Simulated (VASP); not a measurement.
Wanted: the native input for a VASP 6.6.1 run.

| Item | Value |
| --- | --- |
| Task | single point |
| Functional | PBE |
| Potentials or basis | VASP PAW PBE potentials, release 64 (Br, O) |
| Cutoff | 600 eV |
| k mesh | 12 × 12 × 12 |
| Occupations | fermi-dirac, width 0.0612256 eV |
| Spin | no spin polarisation |
| Dipole correction | no |
| Further INCAR settings | ALGO = Normal; EDIFF = 1e-06; NBANDS = 16 |

The structure of BrO2 (fluorite type) lies in POSCAR:

```
BrO2
1.0
    0.0000000000      2.6625822548      2.6625822548
    2.6625822548      0.0000000000      2.6625822548
    2.6625822548      2.6625822548      0.0000000000
Br O
1 2
Direct
    0.0000000000      0.0000000000      0.0000000000
    0.2500000000      0.2500000000      0.2500000000
    0.7500000000      0.7500000000      0.7500000000
```

The input as run:

INCAR

```
SYSTEM = BrO2
ALGO = Normal
EDIFF = 1E-6
ENCUT = 600
GGA = PE
GGA_COMPAT = .FALSE.
ISIF = 2
ISMEAR = -1
LASPH = .TRUE.
LCHARG = .FALSE.
LREAL = .FALSE.
LWAVE = .FALSE.
NBANDS = 16
NELM = 120
PREC = Accurate
SIGMA = 0.06122561905347299
```

KPOINTS

```
k-points
0
G
  12 12 12
  0 0 0
```

Potentials or basis: VASP PAW PBE potentials, release 64 (Br, O).

Run with:

```console
$ cat potpaw_PBE.64/Br/POTCAR potpaw_PBE.64/O/POTCAR > POTCAR
$ mpirun -np 1 vasp_std > vasp.out
```

Results of the run:

| Property | Result |
| --- | --- |
| Pressure | -2.3 GPa |
| Band gap on the k mesh | zero (an odd number of electrons rules out a gap without spin polarisation) |

Caveat: an odd number of electrons without spin polarisation forces a metal; a magnetic or distorted state may lie lower.

Run time: 45 s on 1 thread of Intel Xeon 8481C (shared host), peak memory 0.2 GiB.
